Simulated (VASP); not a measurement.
# Al (P6/mmm) in VASP: notebook

Al is run at these levels: PBEsol; tasks: single point, relaxation of cell and atoms.

All numbers are computed with VASP 6.6.1; they aren't measurements. Logs are shortened: lines on timing, memory, paths and dates and some standing lists are left out, and cuts for length are marked.

## 1. The cell of the first run

Symmetry: P6/mmm, No. 191, hexagonal system. The conventional cell has a = 4.554 Å, b = 4.554 Å, c = 2.813 Å, α = 90.00°, β = 90.00°, γ = 120.00°. Al (site symmetry 6/mmm) has 14 Al at 2.81 to 2.98 Å within 3.7 Å. Al (site symmetry -6m2) has 11 Al at 2.63 to 2.98 Å within 3.5 Å.

## 2. Single point, PBEsol

The input, INCAR:

```
SYSTEM = Al
ALGO = Normal
EDIFF = 1E-6
ENCUT = 520
GGA = PS
ISIF = 2
ISMEAR = -1
LASPH = .True.
LCHARG = .True.
LELF = .True.
LREAL = .False.
LVHAR = .True.
LWAVE = .False.
NBANDS = 12
NELM = 100
PREC = Accurate
SIGMA = 0.1
```

The input, KPOINTS:

```
k-points
0
Gamma
  11 11 15
  0 0 0
```

The input, POSCAR:

```
Al
1.0
    4.5542136913      0.0000000000      0.0000000000
   -2.2771068457      3.9440647509      0.0000000000
    0.0000000000      0.0000000000      2.8127800816
Al
3
Direct
    0.0000000000      1.0000000000      0.0000000000
    0.3333333333      0.6666666667      0.5000000000
    0.6666666667      0.3333333333      0.5000000000
```

Potentials or basis: VASP PAW PBE potentials, release 64 (Al).

Started as:

```console
> cat potpaw_PBE.64/Al/POTCAR > POTCAR
> mpirun -np 1 vasp_std > vasp.out
```

OUTCAR:

```text
SYSTEM = Al
   EDIFF = 1E-6
   ENCUT = 520
   GGA = PS
   ISIF = 2
   ISMEAR = -1
   LASPH = .True.
   LREAL = .False.
   NELM = 100
   PREC = Accurate

 ion  position               nearest neighbor table
   1  0.000  0.000  0.000-   2 2.98   3 2.98   2 2.98   3 2.98   3 2.98   3 2.98   2 2.98   2 2.98
                             3 2.98   3 2.98   2 2.98   2 2.98
   2  0.333  0.667  0.500-   3 2.63   3 2.63   3 2.63   1 2.98   1 2.98   1 2.98   1 2.98   1 2.98
                             1 2.98
   3  0.667  0.333  0.500-   2 2.63   2 2.63   2 2.63   1 2.98   1 2.98   1 2.98   1 2.98   1 2.98
                             1 2.98

  LATTYP: Found a hexagonal cell.
 ALAT       =     4.5542136913
 C/A-ratio  =     0.6176214539

  Lattice vectors:

 A1 = (   4.5542136913,   0.0000000000,   0.0000000000)
 A2 = (  -2.2771068457,   3.9440647509,   0.0000000000)
 A3 = (   0.0000000000,   0.0000000000,   2.8127800816)

Analysis of symmetry for initial positions (statically):
=====================================================================
 Subroutine PRICEL returns:
 Original cell was already a primitive cell.

 Routine SETGRP: Setting up the symmetry group for a
 hexagonal supercell.

 Subroutine GETGRP returns: Found 24 space group operations
 (whereof 24 operations were pure point group operations)
 out of a pool of 24 trial point group operations.

The static configuration has the point symmetry D_6h.

Analysis of symmetry for dynamics (positions and initial velocities):
=====================================================================
 Subroutine PRICEL returns:
 Original cell was already a primitive cell.

 Routine SETGRP: Setting up the symmetry group for a
 hexagonal supercell.

 Subroutine GETGRP returns: Found 24 space group operations
 (whereof 24 operations were pure point group operations)
 out of a pool of 24 trial point group operations.

The dynamic configuration has the point symmetry D_6h.

 Subroutine INISYM returns: Found 24 space group operations
 (whereof 24 operations are pure point group operations),
 and found     1 'primitive' translations

----------------------------------------------------------------------------------------

                                     Primitive cell

  volume of cell :      50.5235

  direct lattice vectors                    reciprocal lattice vectors
     4.554213691  0.000000000  0.000000000     0.219576873  0.126772767  0.000000000
    -2.277106846  3.944064751  0.000000000     0.000000000  0.253545533  0.000000000
     0.000000000  0.000000000  2.812780082     0.000000000  0.000000000  0.355520151

  length of vectors
     4.554213691  4.554213691  2.812780082     0.253545533  0.253545533  0.355520151

  position of ions in fractional coordinates (direct lattice)
     0.000000000  0.000000000  0.000000000
     0.333333333  0.666666667  0.500000000
     0.666666667  0.333333333  0.500000000

  ion indices of the primitive-cell ions
   primitive index   ion index
                 1           1
                 2           2
                 3           3

----------------------------------------------------------------------------------------

 KPOINTS: k-points

Automatic generation of k-mesh.
 Grid dimensions read from file:
 generate k-points for:   11   11   15

 Generating k-lattice:

  Cartesian coordinates                     Fractional coordinates (reciprocal lattice)
     0.019961534  0.011524797  0.000000000     0.090909091  0.000000000  0.000000000
     0.000000000  0.023049594  0.000000000     0.000000000  0.090909091  0.000000000
     0.000000000  0.000000000  0.023701343     0.000000000  0.000000000  0.066666667

  Length of vectors
     0.023049594  0.023049594  0.023701343

  Shift w.r.t. Gamma in fractional coordinates (k-lattice)
     0.000000000  0.000000000  0.000000000

 Subroutine IBZKPT returns following result:
 ===========================================

 Found    128 irreducible k-points:

 Following reciprocal coordinates:
            Coordinates               Weight
  0.000000  0.000000  0.000000      1.000000
  0.090909 -0.000000  0.000000      6.000000
  0.181818 -0.000000  0.000000      6.000000
  0.272727 -0.000000  0.000000      6.000000
  0.363636 -0.000000  0.000000      6.000000
  0.454545 -0.000000  0.000000      6.000000
[... 16 lines left out ...]
  0.090909  0.090909  0.066667     12.000000
  0.181818  0.090909  0.066667     24.000000
 [... further k-points ...]
   k-points           NKPTS =    128   k-points in BZ     NKDIM =    128   number of bands    NBANDS=     12
   number of dos      NEDOS =    301   number of ions     NIONS =      3
   total plane-waves  NPLWV =  31104
   dimension x,y,z NGX =    36 NGY =   36 NGZ =   24
   dimension x,y,z NGXF=    72 NGYF=   72 NGZF=   48
   ions per type =               3
   NGX,Y,Z   is equivalent  to a cutoff of  13.14, 13.14, 14.18 a.u.
   NGXF,Y,Z  is equivalent  to a cutoff of  26.28, 26.28, 28.37 a.u.
 SYSTEM =  Al
   PREC   = accura    normal or accurate (medium, high low for compatibility)
   ISTART =      0    job   : 0-new  1-cont  2-samecut
   ICHARG =      2    charge: 1-file 2-atom 10-const
   ISPIN  =      1    spin polarized calculation?
   LNONCOLLINEAR =      F non collinear calculations
   LSORBIT =      F    spin-orbit coupling
   LASPH  =      T    aspherical Exc in radial PAW
   ENCUT  =  520.0 eV  38.22 Ry    6.18 a.u.   8.47  8.47  5.23*2*pi/ulx,y,z
   NELM   =    100;   NELMIN=  2; NELMDL= -5     # of ELM steps
   EDIFF  = 0.1E-05   stopping-criterion for ELM
   LREAL  =      F    real-space projection
   EDIFFG = 0.1E-04   stopping-criterion for IOM
   NSW    =      0    number of steps for IOM
   IBRION =     -1    ionic relax: 0-MD 1-quasi-New 2-CG
   NFREE  =      0    steps in history (QN), initial steepest desc. (CG)
   ISIF   =      2    stress and relaxation
   ISYM   =      2    0-nonsym 1-usesym 2-fastsym
   POTIM  = 0.5000    time-step for ionic-motion
   TEBEG  =    0.0;   TEEND  =   0.0 temperature during run
   PSTRESS=    0.0 pullay stress
   NELECT =       9.0000    total number of electrons
   NUPDOWN=      -1.0000    fix difference up-down
   EMIN   =  10.00;   EMAX   =-10.00  energy-range for DOS
   EFERMI =   0.00;   METHOD = LEGACY
   ISMEAR =    -1;   SIGMA  =   0.10  broadening in eV -4-tet -1-fermi 0-gaus
   EFERMI_NEDOS =   21; number of points for ismear=-14 and -15
   IALGO  =     38    algorithm
   IMIX   =      4    mixing-type and parameters
     AMIX     =   0.40;   BMIX     =  1.00
     AMIX_MAG =   1.60;   BMIX_MAG =  1.00
  volume/ion in A,a.u.               =      16.84       113.65
  Fermi-wavevector in a.u.,A,eV,Ry     =   0.921138  1.740698 11.544473  0.848495
  Thomas-Fermi vector in A             =   2.046521
   LORBIT       =      0    0 simple, 1 ext, 2 COOP (PROOUT), +10 PAW based schemes
   GGA     = PS    functional components
   LHFCALC =     F    Hartree Fock is set to
   AEXX    =    0.0000 exact exchange contribution
   IVDW    =     0    specifies the selected vdW correction
   LEPSILON=     F    determine dielectric tensor
   LRPA    =     F    only Hartree local field effects (RPA)
 non-spin polarized calculation
  energy-cutoff  :      520.00
  volume of cell :       50.52
 maximum number of plane-waves:      1402
 NGX is ok and might be reduce to    36
   NGX = 17   NGY = 17   NGZ = 11

 number of electron       9.0000000 magnetization

 Free energy of the ion-electron system (eV)
  ---------------------------------------------------
  ext. energy  EPLUGINS =         0.00000000
  ---------------------------------------------------
  free energy    TOTEN  =       -11.94247415 eV

  energy without entropy =      -11.90171371  energy(sigma->0) =      -11.92209393

 E-fermi :   7.7013     XC(G=0): -10.1797

 val. band max:        7.6927739745   @ k =   0.3636   0.0909   0.4667
 cond. band min:       7.7089623221   @ k =   0.1818  -0.0000   0.4000
 fundamental gap:      0.0161883477
 Fermi energy:         7.7013267669

 k-point     1 :       0.0000    0.0000    0.0000
  band No.  band energies     occupation
      1      -3.2590      2.00000
      2       5.6533      2.00000
      3       5.6533      2.00000
      4       5.7468      2.00000
      5       5.7468      2.00000
      6       6.5309      1.99998
      7       6.6443      1.99995
      8      14.0818      0.00000
      9      15.0320      0.00000
     10      21.2902      0.00000
     11      21.5601      0.00000
     12      21.5659      0.00000

 k-point     2 :       0.0909   -0.0000    0.0000
  band No.  band energies     occupation
      1      -3.1804      2.00000
      2       4.3695      2.00000
      3       4.9691      2.00000
      4       5.4500      2.00000
      5       6.5773      1.99997
      6       7.2514      1.97802
      7       7.7747      0.64858
      8      14.1486      0.00000
      9      15.0894      0.00000
     10      20.3430      0.00000
     11      20.3562      0.00000
     12      20.8019      0.00000

 k-point     3 :       0.1818   -0.0000    0.0000
  band No.  band energies     occupation
      1      -2.9447      2.00000
      2       2.9676      2.00000
      3       4.3865      2.00000
      4       4.8781      2.00000
      5       7.5985      1.47312
      6       8.2558      0.00779
      7       9.5511      0.00000
      8      14.3491      0.00000
      9      15.2449      0.00000
     10      18.5561      0.00000
     11      18.7806      0.00000
     12      19.5268      0.00000

 k-point     4 :       0.2727   -0.0000    0.0000
  band No.  band energies     occupation
      1      -2.5528      2.00000
      2       1.6868      2.00000
      3       3.9494      2.00000
      4       4.4277      2.00000
      5       8.7657      0.00005
      6       9.4056      0.00000
      7      11.4616      0.00000
      8      14.6835      0.00000
      9      15.3877      0.00000
     10      16.6752      0.00000
     11      17.2720      0.00000
     12      18.3813      0.00000

 k-point     5 :       0.3636   -0.0000    0.0000
  band No.  band energies     occupation
      1      -2.0060      2.00000
      2       0.5439      2.00000
      3       3.6581      2.00000
      4       4.1227      2.00000
      5      10.0767      0.00000
      6      10.6778      0.00000
      7      13.4461      0.00000
      8      14.8507      0.00000
      9      14.8652      0.00000
     10      15.1522      0.00000
     11      16.5162      0.00000
     12      17.3707      0.00000
[... 228 lines left out ...]
      1      -1.9238      2.00000
      2       0.6246      2.00000
      3       3.7346      2.00000
      4       4.2040      2.00000
      5      10.1515      0.00000
      6      10.7338      0.00000
      7      13.2385      0.00000
      8      13.5810      0.00000
      9      14.9108      0.00000
     10      15.2627      0.00000
     11      16.0723      0.00000
     12      17.9576      0.00000

 k-point    22 :       0.4545   -0.0000    0.0667
  band No.  band energies     occupation
      1      -1.2243      2.00000
      2      -0.3734      2.00000
      3       3.5890      2.00000
      4       4.0507      2.00000
      5      11.5965      0.00000
      6      12.0841      0.00000
      7      13.2091      0.00000
      8      13.3458      0.00000
      9      14.2887      0.00000
     10      14.6821      0.00000
     11      16.0844      0.00000
     12      17.6226      0.00000

 k-point    23 :       0.0909    0.0909    0.0667
  band No.  band energies     occupation
      1      -2.9404      2.00000
      2       3.7824      2.00000
      3       3.7917      2.00000
      4       6.2258      2.00000
      5       6.3292      2.00000
      6       8.7681      0.00005
      7       8.7803      0.00004
      8      12.5440      0.00000
      9      16.9892      0.00000
     10      18.5906      0.00000
     11      18.6587      0.00000
     12      18.7586      0.00000

 k-point    24 :       0.1818    0.0909    0.0667
  band No.  band energies     occupation
      1      -2.6268      2.00000
      2       2.4463      2.00000
      3       3.2662      2.00000
      4       5.7760      2.00000
      5       7.3720      1.92840
      6       9.8464      0.00000
      7      10.6101      0.00000
      8      12.8166      0.00000
      9      16.5546      0.00000
     10      17.3555      0.00000
     11      17.6173      0.00000
     12      18.1076      0.00000

 [... further k-points ...]
[... 5 lines left out ...]
  --------------------------------------------------------------------------------------
  -------------------------------------------------------------------------------------
  Total        0.1241368      0.1241368     -0.2533752     -0.0000000      0.0000000      0.0000000
  in kB        3.9365697      3.9365697     -8.0349185     -0.0000000      0.0000000      0.0000000
  external PRESSURE =      -0.0539264 kB  Pullay stress =       0.0000000 kB

 VOLUME and BASIS-vectors are now :
 -----------------------------------------------------------------------------
  energy-cutoff  :      520.00
  volume of cell :       50.52
      direct lattice vectors                 reciprocal lattice vectors
     4.554213691  0.000000000  0.000000000     0.219576873  0.126772767  0.000000000
    -2.277106846  3.944064751  0.000000000     0.000000000  0.253545533  0.000000000
     0.000000000  0.000000000  2.812780082     0.000000000  0.000000000  0.355520151

 POSITION                                       TOTAL-FORCE (eV/Angst)
 -----------------------------------------------------------------------------------
      0.00000      0.00000      0.00000         0.000000      0.000000      0.000000
     -0.00000      2.62938      1.40639        -0.000000     -0.000000      0.000000
      2.27711      1.31469      1.40639        -0.000000      0.000000      0.000000
 -----------------------------------------------------------------------------------
    total drift:                               -0.000000     -0.000000     -0.000000

  FREE ENERGIE OF THE ION-ELECTRON SYSTEM (eV)
  ---------------------------------------------------
  free  energy   TOTEN  =       -11.9424741521 eV

  energy  without entropy=      -11.9017137082  energy(sigma->0) =      -11.92209393
```

Wall time 53 s (1 thread of Intel Xeon Platinum 8259CL at 2.50GHz (Skylake/Cascade Lake), shared host); peak memory 0.2 GiB.

What came out:

| Item | Value |
| --- | --- |
| Free energy | -11.9425 eV |
| Pressure | 0.0 GPa |

Caveat: the PAW data sets were made with another functional, which shifts forces and pressure a little.

## 3. Relaxation of cell and atoms, PBEsol

This run uses another cell than the first one, of 16.60 Å³/atom, 0.986 times its volume.

The input, INCAR:

```
PREC     = Accurate       # precision mode
ENCUT    = 600            # plane-wave cutoff, eV
EDIFF    = 1E-6           # SCF threshold, eV
ISMEAR   = -1             # smearing method
SIGMA    = 0.1            # smearing width, eV
LREAL    = False          # projectors in reciprocal space
LASPH    = True           # aspherical terms in the spheres
NELM     = 60             # most SCF steps
ALGO     = Normal         # electronic algorithm
ISIF     = 3              # what is computed and relaxed
LWAVE    = False          # write WAVECAR
LCHARG   = False          # write CHGCAR
GGA      = PS             # functional
IBRION   = 2              # ionic algorithm
NSW      = 80             # ionic steps
EDIFFG   = -0.01          # ionic threshold
```

The input, KPOINTS:

```
Automatic mesh
0
Gamma
  8 8 11
```

The input, POSCAR:

```
Al
1.0
    4.5439481664      0.0000000000      0.0000000000
   -2.2719740832      3.9351745456      0.0000000000
    0.0000000000      0.0000000000      2.7854402260
Al
3
Direct
    0.0000000000      0.0000000000      0.0000000000
    0.3333333333      0.6666666667      0.5000000000
    0.6666666667      0.3333333333      0.5000000000
```

Potentials or basis: VASP PAW PBE potentials, release 64 (Al).

Started as:

```console
> cat potpaw_PBE.64/Al/POTCAR > POTCAR
> mpirun -np 1 vasp_std > vasp.out
```

It took 53 s on 1 thread of Intel Xeon Platinum 8259CL at 2.50GHz (Skylake/Cascade Lake), shared host; peak memory 0.17 GiB.

It converged, with:

```yaml
Free_energy: -11.9255 eV
Relaxed_volume: 16.86 Å³/atom
Relaxed_cell: a = 4.555 Å, b = 4.555 Å, c = 2.816 Å, α = 90.00°, β = 90.00°, γ = 120.00°
Space_group_after_relaxing_to_0.05_Å: P6/mmm (No. 191)
Energy_gained_by_relaxing: 1.0 meV/atom
Ionic_steps: 5
Pressure_after_relaxing: 0.0 GPa
```

The path:
```csv
step,energy change (eV),largest force (eV/Å),pressure (GPa),volume (Å³)
1,0.0000,0.0000,1.13,49.81
2,-0.0028,0.0000,-0.12,50.66
3,-0.0028,0.0000,-0.03,50.59
4,-0.0029,0.0000,-0.02,50.59
5,-0.0030,0.0000,0.00,50.59
```

Final structure:
```xyz
3
Lattice="4.5548 0.0000 0.0000 -2.2774 3.9445 0.0000 0.0000 0.0000 2.8156" Properties=species:S:1:pos:R:3 pbc="T T T"
Al    0.0000    0.0000    0.0000
Al    0.0000    2.6297    1.4078
Al    2.2774    1.3148    1.4078
```

Levels at points of the mesh, in eV from the Fermi level:
```tsv
k point	band 2	band 3	band 4	band 5	band 6	band 7
(0.00, 0.00, 0.00)	-2.08	-2.08	-1.99	-1.99	-1.20	-1.09
(0.50, 0.00, 0.00)	-8.62	-4.24	-3.78	4.44	4.71	4.97
```

Caveat: the PAW data sets were made with another functional, which shifts forces and pressure a little.
